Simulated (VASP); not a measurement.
# As3Ru (P4/mmm) in VASP: notebook

The runs below take As3Ru through relaxation of cell and atoms, single point, with PBE.

Program: VASP 6.6.1. These are calculated values, not measurements. Logs are shortened: lines on timing, memory, paths and dates and some standing lists are left out, and cuts for length are marked.

## 1. The cell of the first run

It takes space group P4/mmm (No. 123, tetragonal). Conventional cell: a = 4.289 Å, b = 4.289 Å, c = 3.920 Å, α = 90.00°, β = 90.00°, γ = 90.00°. Within 4.0 Å of As (site symmetry mmm) lie 10 As at 2.91 to 3.92 Å and 4 Ru at 2.91 Å. Within 4.0 Å of As (site symmetry 4/mmm) lie 10 As at 2.91 to 3.92 Å and 4 Ru at 3.03 Å. Within 4.0 Å of Ru (site symmetry 4/mmm) lie 12 As at 2.91 to 3.03 Å and 2 Ru at 3.92 Å.

The cell was generated, and may not be a known phase.

## 2. Relaxation of cell and atoms, PBE

The input, INCAR:

```
SYSTEM = As3Ru
PREC = Accurate
ENCUT = 500
EDIFF = 1E-7
ISMEAR = 0
SIGMA = 0.1
LREAL = .False.
LASPH = .True.
NELM = 120
ALGO = Normal
ISIF = 3
LWAVE = .False.
LCHARG = .False.
GGA = PE
IBRION = 2
NSW = 90
EDIFFG = -0.04
GGA_COMPAT = .False.
NELMIN = 4
```

The input, KPOINTS:

```
Automatic mesh
0
Gamma
  4 4 4
  0 0 0
```

The input, POSCAR:

```
As3Ru
1.0
    4.2891211400      0.0000000000      0.0000000000
    0.0000000000      4.2891211400      0.0000000000
    0.0000000000      0.0000000000      3.9202776600
As Ru
3 1
Direct
    0.0000000000      0.5000000000      0.5000000000
    0.5000000000      0.0000000000      0.5000000000
    0.5000000000      0.5000000000      0.0000000000
    0.0000000000      0.0000000000      0.0000000000
```

Potentials or basis: VASP PAW PBE potentials, release 64 (As, Ru_pv).

Started as:

```sh
$ cat potpaw_PBE.64/As/POTCAR potpaw_PBE.64/Ru_pv/POTCAR > POTCAR
$ mpirun -np 1 vasp_std > vasp.out
```

OUTCAR:

```text
SYSTEM = As3Ru
   PREC = Accurate
   ENCUT = 500
   EDIFF = 1E-7
   ISMEAR = 0
   LREAL = .False.
   LASPH = .True.
   NELM = 120
   ISIF = 3
   GGA = PE
   IBRION = 2
   NSW = 90
   EDIFFG = -0.04
   NELMIN = 4

 ion  position               nearest neighbor table
   1  0.000  0.500  0.500-   3 2.91   4 2.91   3 2.91   4 2.91   4 2.91   4 2.91   3 2.91   3 2.91

   2  0.500  0.000  0.500-   3 2.91   4 2.91   3 2.91   4 2.91   3 2.91   3 2.91   4 2.91   4 2.91

   3  0.500  0.500  0.000-   1 2.91   2 2.91   1 2.91   2 2.91   2 2.91   2 2.91   1 2.91   1 2.91
                             4 3.03   4 3.03   4 3.03   4 3.03
   4  0.000  0.000  0.000-   1 2.91   2 2.91   1 2.91   2 2.91   1 2.91   1 2.91   2 2.91   2 2.91
                             3 3.03   3 3.03   3 3.03   3 3.03

  LATTYP: Found a simple tetragonal cell.
 ALAT       =     4.2891211400
 C/A-ratio  =     0.9140048817

  Lattice vectors:

 A1 = (   4.2891211400,   0.0000000000,   0.0000000000)
 A2 = (   0.0000000000,   4.2891211400,   0.0000000000)
 A3 = (   0.0000000000,   0.0000000000,   3.9202776600)

Analysis of symmetry for initial positions (statically):
=====================================================================
 Subroutine PRICEL returns:
 Original cell was already a primitive cell.

 Routine SETGRP: Setting up the symmetry group for a
 simple tetragonal supercell.

 Subroutine GETGRP returns: Found 16 space group operations
 (whereof 16 operations were pure point group operations)
 out of a pool of 16 trial point group operations.

The static configuration has the point symmetry D_4h.

Analysis of symmetry for dynamics (positions and initial velocities):
=====================================================================
 Subroutine PRICEL returns:
 Original cell was already a primitive cell.

 Routine SETGRP: Setting up the symmetry group for a
 simple tetragonal supercell.

 Subroutine GETGRP returns: Found 16 space group operations
 (whereof 16 operations were pure point group operations)
 out of a pool of 16 trial point group operations.

The dynamic configuration has the point symmetry D_4h.

 Subroutine INISYM returns: Found 16 space group operations
 (whereof 16 operations are pure point group operations),
 and found     1 'primitive' translations

----------------------------------------------------------------------------------------

                                     Primitive cell

  volume of cell :      72.1196

  direct lattice vectors                    reciprocal lattice vectors
     4.289121140  0.000000000  0.000000000     0.233147996  0.000000000  0.000000000
     0.000000000  4.289121140  0.000000000     0.000000000  0.233147996  0.000000000
     0.000000000  0.000000000  3.920277660     0.000000000  0.000000000  0.255083973

  length of vectors
     4.289121140  4.289121140  3.920277660     0.233147996  0.233147996  0.255083973

  position of ions in fractional coordinates (direct lattice)
     0.000000000  0.500000000  0.500000000
     0.500000000  0.000000000  0.500000000
     0.500000000  0.500000000  0.000000000
     0.000000000  0.000000000  0.000000000

  ion indices of the primitive-cell ions
   primitive index   ion index
                 1           1
                 2           2
                 3           3
                 4           4

----------------------------------------------------------------------------------------

 KPOINTS: Automatic mesh

Automatic generation of k-mesh.
 Grid dimensions read from file:
 generate k-points for:    4    4    4

 Generating k-lattice:

  Cartesian coordinates                     Fractional coordinates (reciprocal lattice)
     0.058286999  0.000000000  0.000000000     0.250000000  0.000000000  0.000000000
     0.000000000  0.058286999  0.000000000     0.000000000  0.250000000  0.000000000
     0.000000000  0.000000000  0.063770993     0.000000000  0.000000000  0.250000000

  Length of vectors
     0.058286999  0.058286999  0.063770993

  Shift w.r.t. Gamma in fractional coordinates (k-lattice)
     0.000000000  0.000000000  0.000000000

 Subroutine IBZKPT returns following result:
 ===========================================

 Found     18 irreducible k-points:

 Following reciprocal coordinates:
            Coordinates               Weight
  0.000000  0.000000  0.000000      1.000000
  0.250000  0.000000  0.000000      4.000000
  0.500000  0.000000  0.000000      2.000000
  0.250000  0.250000  0.000000      4.000000
  0.500000  0.250000  0.000000      4.000000
  0.500000  0.500000  0.000000      1.000000
[... 10 lines left out ...]
  0.500000  0.250000  0.500000      4.000000
  0.500000  0.500000  0.500000      1.000000
   k-points           NKPTS =     18   k-points in BZ     NKDIM =     18   number of bands    NBANDS=     18
   number of dos      NEDOS =    301   number of ions     NIONS =      4
   total plane-waves  NPLWV =  30720
   dimension x,y,z NGX =    32 NGY =   32 NGZ =   30
   dimension x,y,z NGXF=    64 NGYF=   64 NGZF=   60
   ions per type =               3   1
   NGX,Y,Z   is equivalent  to a cutoff of  12.40, 12.40, 12.72 a.u.
   NGXF,Y,Z  is equivalent  to a cutoff of  24.81, 24.81, 25.44 a.u.
 SYSTEM =  As3Ru
   PREC   = accura    normal or accurate (medium, high low for compatibility)
   ISTART =      0    job   : 0-new  1-cont  2-samecut
   ICHARG =      2    charge: 1-file 2-atom 10-const
   ISPIN  =      1    spin polarized calculation?
   LNONCOLLINEAR =      F non collinear calculations
   LSORBIT =      F    spin-orbit coupling
   LASPH  =      T    aspherical Exc in radial PAW
   ENCUT  =  500.0 eV  36.75 Ry    6.06 a.u.   7.82  7.82  7.15*2*pi/ulx,y,z
   NELM   =    120;   NELMIN=  4; NELMDL= -5     # of ELM steps
   EDIFF  = 0.1E-06   stopping-criterion for ELM
   LREAL  =      F    real-space projection
   EDIFFG = -.4E-01   stopping-criterion for IOM
   NSW    =     90    number of steps for IOM
   IBRION =      2    ionic relax: 0-MD 1-quasi-New 2-CG
   NFREE  =      1    steps in history (QN), initial steepest desc. (CG)
   ISIF   =      3    stress and relaxation
   ISYM   =      2    0-nonsym 1-usesym 2-fastsym
   POTIM  = 0.5000    time-step for ionic-motion
   TEBEG  =    0.0;   TEEND  =   0.0 temperature during run
   PSTRESS=    0.0 pullay stress
   NELECT =      29.0000    total number of electrons
   NUPDOWN=      -1.0000    fix difference up-down
   EMIN   =  10.00;   EMAX   =-10.00  energy-range for DOS
   EFERMI =   0.00;   METHOD = LEGACY
   ISMEAR =     0;   SIGMA  =   0.10  broadening in eV -4-tet -1-fermi 0-gaus
   EFERMI_NEDOS =   21; number of points for ismear=-14 and -15
   IALGO  =     38    algorithm
   IMIX   =      4    mixing-type and parameters
     AMIX     =   0.40;   BMIX     =  1.00
     AMIX_MAG =   1.60;   BMIX_MAG =  1.00
  volume/ion in A,a.u.               =      18.03       121.67
  Fermi-wavevector in a.u.,A,eV,Ry     =   1.208341  2.283434 19.865718  1.460089
  Thomas-Fermi vector in A             =   2.343952
   LORBIT       =      0    0 simple, 1 ext, 2 COOP (PROOUT), +10 PAW based schemes
   GGA     = PE    functional components
   LHFCALC =     F    Hartree Fock is set to
   AEXX    =    0.0000 exact exchange contribution
   IVDW    =     0    specifies the selected vdW correction
   LEPSILON=     F    determine dielectric tensor
   LRPA    =     F    only Hartree local field effects (RPA)
 conjugate gradient relaxation of ions
 non-spin polarized calculation
 Gauss-broadening in eV      SIGMA  =   0.10
  energy-cutoff  :      500.00
  volume of cell :       72.12
 maximum number of plane-waves:      1848
 NGX is ok and might be reduce to    32
   NGX = 15   NGY = 15   NGZ = 15

--------------------------------------- Ionic step        1  -------------------------------------------

 number of electron      29.0000003 magnetization

 Free energy of the ion-electron system (eV)
  ---------------------------------------------------
  ext. energy  EPLUGINS =         0.00000000
  ---------------------------------------------------
  free energy    TOTEN  =       -21.37044241 eV

  energy without entropy =      -21.36031616  energy(sigma->0) =      -21.36537929

------------------------ aborting loop because EDIFF is reached ----------------------------------------

  FORCE on cell =-STRESS in cart. coord.  units (eV):
  Direction    XX          YY          ZZ          XY          YZ          ZX
  --------------------------------------------------------------------------------------
  -------------------------------------------------------------------------------------
  Total       -3.1958169     -3.1958169     -1.7591823      0.0000000      0.0000000     -0.0000000
  in kB      -70.9968402    -70.9968402    -39.0812069      0.0000000      0.0000000     -0.0000000
  external PRESSURE =     -60.3582958 kB  Pullay stress =       0.0000000 kB

 VOLUME and BASIS-vectors are now :
 -----------------------------------------------------------------------------
  energy-cutoff  :      500.00
  volume of cell :       72.12
      direct lattice vectors                 reciprocal lattice vectors
     4.289121140  0.000000000  0.000000000     0.233147996  0.000000000  0.000000000
     0.000000000  4.289121140  0.000000000     0.000000000  0.233147996  0.000000000
     0.000000000  0.000000000  3.920277660     0.000000000  0.000000000  0.255083973
[... 153 lines left out ...]
 POSITION                                       TOTAL-FORCE (eV/Angst)
 -----------------------------------------------------------------------------------
      0.00000      2.05189      2.01755         0.000000     -0.000000      0.000000
      2.05189     -0.00000      2.01755         0.000000     -0.000000      0.000000
      2.05189      2.05189     -0.00000        -0.000000      0.000000      0.000000
      0.00000      4.10379      0.00000        -0.000000      0.000000      0.000000
 -----------------------------------------------------------------------------------
    total drift:                                0.000000      0.000000     -0.000000

  FREE ENERGIE OF THE ION-ELECTRON SYSTEM (eV)
  ---------------------------------------------------
  free  energy   TOTEN  =       -21.4918965644 eV

  energy  without entropy=      -21.4812570096  energy(sigma->0) =      -21.48657679

--------------------------------------- Ionic step        6  -------------------------------------------

 number of electron      29.0000015 magnetization

 Free energy of the ion-electron system (eV)
  ---------------------------------------------------
  ext. energy  EPLUGINS =         0.00000000
  ---------------------------------------------------
  free energy    TOTEN  =       -21.49326435 eV

  energy without entropy =      -21.48254857  energy(sigma->0) =      -21.48790646

 E-fermi :   7.9462     XC(G=0): -11.6280

 val. band max:        7.9461004854   @ k =   0.5000   0.5000   0.5000
 cond. band min:       8.0237593784   @ k =   0.5000   0.5000   0.5000
 fundamental gap:      0.0776588931
 Fermi energy:         7.9461913162

 k-point     1 :       0.0000    0.0000    0.0000
  band No.  band energies     occupation
      1     -33.8187      2.00000
      2     -33.8172      2.00000
      3     -33.8172      2.00000
      4      -6.9179      2.00000
      5      -0.6721      2.00000
      6      -0.6486      2.00000
[... 10 lines left out ...]
     17       8.9667      0.00000
     18       8.9683      0.00000
[... 377 lines left out ...]
 POSITION                                       TOTAL-FORCE (eV/Angst)
 -----------------------------------------------------------------------------------
      0.00000      2.04149      2.03741         0.000000     -0.000000      0.000000
      2.04149     -0.00000      2.03741         0.000000     -0.000000      0.000000
      2.04149      2.04149      4.07481         0.000000     -0.000000      0.000000
      4.08297     -0.00000      4.07481        -0.000000      0.000000      0.000000
 -----------------------------------------------------------------------------------
    total drift:                                0.000000      0.000000     -0.000000

  FREE ENERGIE OF THE ION-ELECTRON SYSTEM (eV)
  ---------------------------------------------------
  free  energy   TOTEN  =       -21.4932643465 eV

  energy  without entropy=      -21.4825485747  energy(sigma->0) =      -21.48790646

 reached required accuracy - stopping structural energy minimisation
```

Run time: 1.9 min. Hardware: 1 thread of Intel Xeon 8481C, shared host; peak memory 0.19 GiB.

What came out:

```yaml
Free_energy: -21.4933 eV
Relaxed_volume: 16.98 Å³/atom
Relaxed_cell: a = 4.083 Å, b = 4.083 Å, c = 4.075 Å, α = 90.00°, β = 90.00°, γ = 90.00°
Space_group_after_relaxing_to_0.1_Å: Pm-3m (No. 221)
Energy_gained_by_relaxing: 30.7 meV/atom
Ionic_steps: 6
Pressure_after_relaxing: 0.3 GPa
Band_gap_on_the_k_mesh: zero (an odd number of electrons rules out a gap without spin polarisation)
```

The path:
```csv
step,energy change (eV),largest force (eV/Å),pressure (GPa),volume (Å³)
1,0.0000,0.0000,-6.04,72.12
2,-0.0444,0.0000,5.84,65.25
3,-0.0885,0.0000,0.36,67.95
4,-0.1012,0.0000,0.29,67.97
5,-0.1215,0.0000,0.28,67.96
6,-0.1228,0.0000,0.33,67.93
```

Final structure:
```xyz
4
Lattice="4.0830 0.0000 0.0000 0.0000 4.0830 0.0000 0.0000 0.0000 4.0748" Properties=species:S:1:pos:R:3 pbc="T T T"
As    0.0000    2.0415    2.0374
As    2.0415    0.0000    2.0374
As    2.0415    2.0415    4.0748
Ru    4.0830    0.0000    4.0748
```

Levels at points of the mesh, in eV from the Fermi level:
```
           k point  band 12  band 13  band 14  band 15  band 16  band 17  band 18
(0.00, 0.00, 0.00)    -1.22    -0.69    -0.68     0.74     1.02     1.02     1.02
(0.50, 0.00, 0.00)    -1.67    -1.11    -0.63    -0.25     0.38     0.39     3.14
(0.50, 0.50, 0.00)    -0.82    -0.82    -0.76    -0.58    -0.06     2.68     2.68
(0.00, 0.00, 0.50)    -1.69    -1.11    -0.64    -0.26     0.38     0.38     3.14
(0.50, 0.00, 0.50)    -0.84    -0.83    -0.75    -0.57    -0.05     2.67     2.69
(0.50, 0.50, 0.50)    -0.49    -0.01     0.00     0.00     0.08     5.03     5.10
```

Caveat: the k points lie up to 0.39 Å⁻¹ apart in the final cell, too coarse for converged energies and pressures of a metal; an odd number of electrons without spin polarisation forces a metal; a magnetic or distorted state may lie lower.

[end of part 1 of 2]

The gap in the log of VASP goes by the Fermi energy; the results here count the filled bands.